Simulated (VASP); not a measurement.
Write the native input for VASP 6.6.1 that does the following.

- Task: single point
- Functional: PBEsol
- Potentials or basis: VASP PAW PBE potentials, release 64 (Zr_sv, Se, Te)
- Cutoff: 520 eV
- k mesh: 12 × 12 × 1
- Occupations: fermi-dirac, width 0.02 eV
- Spin: no spin polarisation
- Dipole correction: yes
- Further INCAR settings: ALGO = Normal; EDIFF = 1e-07; NBANDS = 19

The structure of ZrTeSe lies in POSCAR:

```
ZrTeSe
1.0
    3.8150832279      0.0000000000      0.0000000000
   -1.9075416139      3.3039589929      0.0000000000
    0.0000000000      0.0000000000     31.0863133048
Zr Se Te
1 1 1
Direct
    0.0000000000      0.0000000000      0.2938305892
    0.3333333333      0.6666666667      0.3415690486
    0.6666666667      0.3333333333      0.2331498020
```

One way to write it, as run:

INCAR

```
PREC = Accurate
ENCUT = 520
EDIFF = 1E-7
ISMEAR = -1
SIGMA = 0.02
LREAL = F
LASPH = T
NELM = 80
ALGO = Normal
ISIF = 2
LWAVE = F
LCHARG = F
LDIPOL = T
IDIPOL = 3
DIPOL = 0.5 0.5 0.290
GGA = PS
NBANDS = 19
```

KPOINTS

```
Automatic mesh
0
Gamma
  12 12 1
```

Potentials or basis: VASP PAW PBE potentials, release 64 (Zr_sv, Se, Te).

Launch:

```console
$ cat potpaw_PBE.64/Zr_sv/POTCAR potpaw_PBE.64/Se/POTCAR potpaw_PBE.64/Te/POTCAR > POTCAR
$ mpirun -np 1 vasp_std > vasp.out
```

It gave:

```yaml
Largest_force: 0.029 eV/Å
Band_gap_on_the_k_mesh: zero (band 12 reaches -2.31 eV, above the bottom of band 13 at -2.72 eV)
```

Caveat: the PAW data sets were made with another functional, which shifts forces and pressure a little; spin-orbit coupling is left out, which moves the levels of the heavy elements.

Wall time 2.3 min on 1 thread of Intel(R) Xeon(R) 6975P-C (Granite Rapids) (shared host), peak memory 0.56 GiB.
